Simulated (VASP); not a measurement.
# Ta2SiN2 (P-3m1) in VASP: notebook

Runs on Ta2SiN2. Level: PBE. Tasks: relaxation of cell and atoms, single point.

All numbers are computed with VASP 6.6.1; they aren't measurements. Logs are shortened: lines on timing, memory, paths and dates and some standing lists are left out, and cuts for length are marked.

## 1. The cell of the first run

It takes space group P-3m1 (No. 164, trigonal). Conventional cell: a = 3.550 Å, b = 3.550 Å, c = 6.040 Å, α = 90.00°, β = 90.00°, γ = 120.00°. Within 2.8 Å of Ta (site symmetry 3m) lie 4 N at 2.11 to 2.12 Å and 3 Si at 2.66 Å. Within 3.6 Å of Si (site symmetry -3m) lie 6 Ta at 2.66 Å and 6 N at 3.03 Å and 6 Si at 3.55 Å. Within 2.8 Å of N (site symmetry 3m) lie 4 Ta at 2.11 to 2.12 Å and 3 N at 2.58 Å.

## 2. Relaxation of cell and atoms, PBE

Contents of INCAR:

```
PREC     = Accurate       # precision mode
ENCUT    = 600            # plane-wave cutoff, eV
EDIFF    = 1E-7           # SCF threshold, eV
ISMEAR   = 0              # smearing method
SIGMA    = 0.15           # smearing width, eV
LREAL    = F              # projectors in reciprocal space
LASPH    = T              # aspherical terms in the spheres
NELM     = 120            # most SCF steps
ALGO     = Normal         # electronic algorithm
ISIF     = 3              # what is computed and relaxed
LWAVE    = F              # write WAVECAR
LCHARG   = F              # write CHGCAR
GGA      = PE             # functional
IBRION   = 2              # ionic algorithm
NSW      = 36             # ionic steps
EDIFFG   = -0.08          # ionic threshold
GGA_COMPAT= F            
NELMIN   = 4
```

Contents of KPOINTS:

```
Automatic mesh
0
Gamma
  4 4 2
```

Contents of POSCAR:

```
Ta2SiN2
1.0
    3.5500000000      0.0000000000      0.0000000000
   -1.7750000000      3.0743901800      0.0000000000
    0.0000000000      0.0000000000      6.0400000000
Ta Si N
2 1 2
Direct
    0.3333333300      0.6666666700      0.2800000000
    0.6666666700      0.3333333300      0.7200000000
    0.0000000000      0.0000000000      0.0000000000
    0.3333333300      0.6666666700      0.6300000000
    0.6666666700      0.3333333300      0.3700000000
```

Potentials or basis: VASP PAW PBE potentials, release 64 (Ta_pv, Si, N).

The run is started by

```
$ cat potpaw_PBE.64/Ta_pv/POTCAR potpaw_PBE.64/Si/POTCAR potpaw_PBE.64/N/POTCAR > POTCAR
$ mpirun -np 1 vasp_std > vasp.out
```

OUTCAR:

```text
PREC = Accurate
   ENCUT = 600
   EDIFF = 1E-7
   ISMEAR = 0
   LREAL = F
   LASPH = T
   NELM = 120
   ISIF = 3
   GGA = PE
   IBRION = 2
   NSW = 36
   EDIFFG = -0.08
   NELMIN = 4

 ion  position               nearest neighbor table
   1  0.333  0.667  0.280-   4 2.11   5 2.12   5 2.12   5 2.12   3 2.66   3 2.66   3 2.66   2 3.36
                             2 3.36   2 3.36
   2  0.667  0.333  0.720-   5 2.11   4 2.12   4 2.12   4 2.12   3 2.66   3 2.66   3 2.66   1 3.36
                             1 3.36   1 3.36
   3  0.000  0.000  0.000-   1 2.66   2 2.66   1 2.66   2 2.66   2 2.66   1 2.66
   4  0.333  0.667  0.630-   1 2.11   2 2.12   2 2.12   2 2.12
   5  0.667  0.333  0.370-   2 2.11   1 2.12   1 2.12   1 2.12

  LATTYP: Found a hexagonal cell.
 ALAT       =     3.5500000000
 C/A-ratio  =     1.7014084507

  Lattice vectors:

 A1 = (   3.5500000000,   0.0000000000,   0.0000000000)
 A2 = (  -1.7750000000,   3.0743901800,   0.0000000000)
 A3 = (   0.0000000000,   0.0000000000,   6.0400000000)

Analysis of symmetry for initial positions (statically):
=====================================================================
 Subroutine PRICEL returns:
 Original cell was already a primitive cell.

 Routine SETGRP: Setting up the symmetry group for a
 hexagonal supercell.

 Subroutine GETGRP returns: Found 12 space group operations
 (whereof 12 operations were pure point group operations)
 out of a pool of 24 trial point group operations.

The static configuration has the point symmetry D_3d.

Analysis of symmetry for dynamics (positions and initial velocities):
=====================================================================
 Subroutine PRICEL returns:
 Original cell was already a primitive cell.

 Routine SETGRP: Setting up the symmetry group for a
 hexagonal supercell.

 Subroutine GETGRP returns: Found 12 space group operations
 (whereof 12 operations were pure point group operations)
 out of a pool of 24 trial point group operations.

The dynamic configuration has the point symmetry D_3d.

 Subroutine INISYM returns: Found 12 space group operations
 (whereof 12 operations are pure point group operations),
 and found     1 'primitive' translations

----------------------------------------------------------------------------------------

                                     Primitive cell

  volume of cell :      65.9211

  direct lattice vectors                    reciprocal lattice vectors
     3.550000000  0.000000000  0.000000000     0.281690141  0.162633879  0.000000000
    -1.775000000  3.074390180  0.000000000     0.000000000  0.325267758  0.000000000
     0.000000000  0.000000000  6.040000000     0.000000000  0.000000000  0.165562914

  length of vectors
     3.550000000  3.549999997  6.040000000     0.325267757  0.325267758  0.165562914

  position of ions in fractional coordinates (direct lattice)
     0.333333330  0.666666670  0.280000000
     0.666666670  0.333333330  0.720000000
     0.000000000  0.000000000  0.000000000
     0.333333330  0.666666670  0.630000000
     0.666666670  0.333333330  0.370000000

  ion indices of the primitive-cell ions
   primitive index   ion index
                 1           1
                 2           2
                 3           3
                 4           4
                 5           5

----------------------------------------------------------------------------------------

 KPOINTS: Automatic mesh

Automatic generation of k-mesh.
 Grid dimensions read from file:
 generate k-points for:    4    4    2

 Generating k-lattice:

  Cartesian coordinates                     Fractional coordinates (reciprocal lattice)
     0.070422535  0.040658470  0.000000000     0.250000000  0.000000000  0.000000000
     0.000000000  0.081316939  0.000000000     0.000000000  0.250000000  0.000000000
     0.000000000  0.000000000  0.082781457     0.000000000  0.000000000  0.500000000

  Length of vectors
     0.081316939  0.081316939  0.082781457

  Shift w.r.t. Gamma in fractional coordinates (k-lattice)
     0.000000000  0.000000000  0.000000000

 Subroutine IBZKPT returns following result:
 ===========================================

 Found      8 irreducible k-points:

 Following reciprocal coordinates:
            Coordinates               Weight
  0.000000  0.000000  0.000000      1.000000
  0.250000 -0.000000  0.000000      6.000000
  0.500000 -0.000000  0.000000      3.000000
  0.250000  0.250000  0.000000      6.000000
  0.000000  0.000000  0.500000      1.000000
  0.250000 -0.000000  0.500000      6.000000
  0.500000 -0.000000  0.500000      3.000000
  0.250000  0.250000  0.500000      6.000000
   k-points           NKPTS =      8   k-points in BZ     NKDIM =      8   number of bands    NBANDS=     22
   number of dos      NEDOS =    301   number of ions     NIONS =      5
   total plane-waves  NPLWV =  37632
   dimension x,y,z NGX =    28 NGY =   28 NGZ =   48
   dimension x,y,z NGXF=    56 NGYF=   56 NGZF=   96
   ions per type =               2   1   2
   NGX,Y,Z   is equivalent  to a cutoff of  13.11, 13.11, 13.21 a.u.
   NGXF,Y,Z  is equivalent  to a cutoff of  26.22, 26.22, 26.42 a.u.
 SYSTEM =  unknown system
   PREC   = accura    normal or accurate (medium, high low for compatibility)
   ISTART =      0    job   : 0-new  1-cont  2-samecut
   ICHARG =      2    charge: 1-file 2-atom 10-const
   ISPIN  =      1    spin polarized calculation?
   LNONCOLLINEAR =      F non collinear calculations
   LSORBIT =      F    spin-orbit coupling
   LASPH  =      T    aspherical Exc in radial PAW
   ENCUT  =  600.0 eV  44.10 Ry    6.64 a.u.   7.09  7.09 12.06*2*pi/ulx,y,z
   NELM   =    120;   NELMIN=  4; NELMDL= -5     # of ELM steps
   EDIFF  = 0.1E-06   stopping-criterion for ELM
   LREAL  =      F    real-space projection
   EDIFFG = -.8E-01   stopping-criterion for IOM
   NSW    =     36    number of steps for IOM
   IBRION =      2    ionic relax: 0-MD 1-quasi-New 2-CG
   NFREE  =      1    steps in history (QN), initial steepest desc. (CG)
   ISIF   =      3    stress and relaxation
   ISYM   =      2    0-nonsym 1-usesym 2-fastsym
   POTIM  = 0.5000    time-step for ionic-motion
   TEBEG  =    0.0;   TEEND  =   0.0 temperature during run
   PSTRESS=    0.0 pullay stress
   NELECT =      36.0000    total number of electrons
   NUPDOWN=      -1.0000    fix difference up-down
   EMIN   =  10.00;   EMAX   =-10.00  energy-range for DOS
   EFERMI =   0.00;   METHOD = LEGACY
   ISMEAR =     0;   SIGMA  =   0.15  broadening in eV -4-tet -1-fermi 0-gaus
   EFERMI_NEDOS =   21; number of points for ismear=-14 and -15
   IALGO  =     38    algorithm
   IMIX   =      4    mixing-type and parameters
     AMIX     =   0.40;   BMIX     =  1.00
     AMIX_MAG =   1.60;   BMIX_MAG =  1.00
  volume/ion in A,a.u.               =      13.18        88.97
  Fermi-wavevector in a.u.,A,eV,Ry     =   1.338138  2.528714 24.362773  1.790613
  Thomas-Fermi vector in A             =   2.466632
   LORBIT       =      0    0 simple, 1 ext, 2 COOP (PROOUT), +10 PAW based schemes
   GGA     = PE    functional components
   LHFCALC =     F    Hartree Fock is set to
   AEXX    =    0.0000 exact exchange contribution
   IVDW    =     0    specifies the selected vdW correction
   LEPSILON=     F    determine dielectric tensor
   LRPA    =     F    only Hartree local field effects (RPA)
 conjugate gradient relaxation of ions
 non-spin polarized calculation
 Gauss-broadening in eV      SIGMA  =   0.15
  energy-cutoff  :      600.00
  volume of cell :       65.92
 maximum number of plane-waves:      2206
   NGX = 15   NGY = 15   NGZ = 25

--------------------------------------- Ionic step        1  -------------------------------------------

 number of electron      35.9999998 magnetization

 Free energy of the ion-electron system (eV)
  ---------------------------------------------------
  ext. energy  EPLUGINS =         0.00000000
  ---------------------------------------------------
  free energy    TOTEN  =       -47.98071135 eV

  energy without entropy =      -47.95903591  energy(sigma->0) =      -47.96987363

------------------------ aborting loop because EDIFF is reached ----------------------------------------

  FORCE on cell =-STRESS in cart. coord.  units (eV):
  Direction    XX          YY          ZZ          XY          YZ          ZX
  --------------------------------------------------------------------------------------
  -------------------------------------------------------------------------------------
  Total       -1.2132608     -1.2132608      6.4699095      0.0000000     -0.0000000      0.0000000
  in kB      -29.4876722    -29.4876721    157.2477764      0.0000000     -0.0000000      0.0000000
  external PRESSURE =      32.7574774 kB  Pullay stress =       0.0000000 kB

 VOLUME and BASIS-vectors are now :
 -----------------------------------------------------------------------------
  energy-cutoff  :      600.00
  volume of cell :       65.92
      direct lattice vectors                 reciprocal lattice vectors
     3.550000000  0.000000000  0.000000000     0.281690141  0.162633879  0.000000000
    -1.775000000  3.074390180  0.000000000     0.000000000  0.325267758  0.000000000
     0.000000000  0.000000000  6.040000000     0.000000000  0.000000000  0.165562914
[... 196 lines left out ...]
 POSITION                                       TOTAL-FORCE (eV/Angst)
 -----------------------------------------------------------------------------------
     -0.00000      2.00056      1.89558         0.000000      0.000000     -0.006137
      1.73254      1.00028      4.62959        -0.000000     -0.000000      0.006137
      0.00000     -0.00000      0.00000         0.000000     -0.000000      0.000000
     -0.00000      2.00056      4.11280         0.000000      0.000000     -0.125044
      1.73254      1.00028      2.41238        -0.000000     -0.000000      0.125044
 -----------------------------------------------------------------------------------
    total drift:                                0.000000     -0.000000     -0.000000

  FREE ENERGIE OF THE ION-ELECTRON SYSTEM (eV)
  ---------------------------------------------------
  free  energy   TOTEN  =       -48.3298205810 eV

  energy  without entropy=      -48.3047313192  energy(sigma->0) =      -48.31727595

--------------------------------------- Ionic step        7  -------------------------------------------

 number of electron      36.0000000 magnetization

 Free energy of the ion-electron system (eV)
  ---------------------------------------------------
  ext. energy  EPLUGINS =         0.00000000
  ---------------------------------------------------
  free energy    TOTEN  =       -48.33089176 eV

  energy without entropy =      -48.30551161  energy(sigma->0) =      -48.31820169

 E-fermi :   7.0851     XC(G=0): -11.8136

 val. band max:        7.0538789051   @ k =   0.2500   0.2500   0.0000
 cond. band min:       7.0895213571   @ k =   0.0000   0.0000   0.0000
 fundamental gap:      0.0356424521
 Fermi energy:         7.0850672277

 k-point     1 :       0.0000    0.0000    0.0000
  band No.  band energies     occupation
      1     -28.7748      2.00000
      2     -28.6350      2.00000
      3     -28.6350      2.00000
      4     -28.6022      2.00000
      5     -28.6022      2.00000
      6     -28.5551      2.00000
[... 14 lines left out ...]
     21       8.2717      0.00000
     22       9.5342      0.00000
[... 195 lines left out ...]
 POSITION                                       TOTAL-FORCE (eV/Angst)
 -----------------------------------------------------------------------------------
     -0.00000      2.00055      1.89576         0.000000      0.000000     -0.008117
      1.73252      1.00027      4.62860        -0.000000     -0.000000      0.008117
      0.00000      0.00000      0.00000         0.000000     -0.000000      0.000000
     -0.00000      2.00055      4.10373         0.000000      0.000000     -0.001420
      1.73252      1.00027      2.42064        -0.000000     -0.000000      0.001420
 -----------------------------------------------------------------------------------
    total drift:                                0.000000      0.000000     -0.000000

  FREE ENERGIE OF THE ION-ELECTRON SYSTEM (eV)
  ---------------------------------------------------
  free  energy   TOTEN  =       -48.3308917634 eV

  energy  without entropy=      -48.3055116094  energy(sigma->0) =      -48.31820169

 reached required accuracy - stopping structural energy minimisation
```

Run time: 1.7 min. Hardware: 1 thread of Intel Xeon (Emerald Rapids), shared host; peak memory 0.2 GiB.

What came out:

```
Free energy                           : -48.3309 eV
Relaxed volume                        : 13.57 Å³/atom
Relaxed cell                          : a = 3.465 Å, b = 3.465 Å, c = 6.524 Å, α = 90.00°, β = 90.00°, γ = 120.00°
Space group after relaxing (to 0.1 Å) : P-3m1 (No. 164)
Energy gained by relaxing             : 70.0 meV/atom
Ionic steps                           : 7
Pressure after relaxing               : 0.0 GPa
Largest force after relaxing          : 0.008 eV/Å
Band gap on the k mesh                : zero (bands 18 and 19 overlap by 0.44 eV)
```

Forces in eV/Å, atoms in the order of the input:
```
Ta   0.000  0.000 -0.008
Ta   0.000  0.000  0.008
Si   0.000  0.000  0.000
N    0.000  0.000 -0.001
N    0.000  0.000  0.001
```

The path:
| step | energy change (eV) | largest force (eV/Å) | pressure (GPa) | volume (Å³) |
| --- | --- | --- | --- | --- |
| 1 | 0.0000 | 0.8857 | 3.28 | 65.92 |
| 2 | -0.3037 | 0.4747 | -3.16 | 68.41 |
| 3 | -0.3169 | 0.3244 | -4.18 | 69.03 |
| 4 | -0.2705 | 0.6265 | 8.45 | 65.94 |
| 5 | -0.3413 | 0.3530 | 0.16 | 67.87 |
| 6 | -0.3491 | 0.1250 | 0.07 | 67.85 |
| 7 | -0.3502 | 0.0081 | 0.03 | 67.84 |

Final structure:
```
CELL_PARAMETERS angstrom
3.46505 0.00000 0.00000
-1.73252 3.00082 0.00000
0.00000 0.00000 6.52436
ATOMIC_POSITIONS crystal
Ta 0.33333 0.66667 0.29057
Ta 0.66667 0.33333 0.70943
Si 0.00000 0.00000 0.00000
N 0.33333 0.66667 0.62899
N 0.66667 0.33333 0.37101
```

Levels at points of the mesh, in eV from the Fermi level:
```tsv
k point	band 16	band 17	band 18	band 19	band 20	band 21
(0.00, 0.00, 0.00)	0.00	0.00	0.22	0.62	0.62	1.19
(0.50, 0.00, 0.00)	-3.47	-1.92	-0.81	0.27	1.10	1.74
(0.00, 0.00, 0.50)	-2.16	0.41	0.41	0.61	0.61	1.41
(0.50, 0.00, 0.50)	-2.79	-1.77	-0.98	0.76	0.89	0.96
```

Caveat: the k points lie up to 0.52 Å⁻¹ apart in the final cell; spin-orbit coupling is left out, which moves the levels of the heavy elements.

(Part 1 of 2 ends here.)

The gap in the log of VASP goes by the Fermi energy; the results here count the filled bands.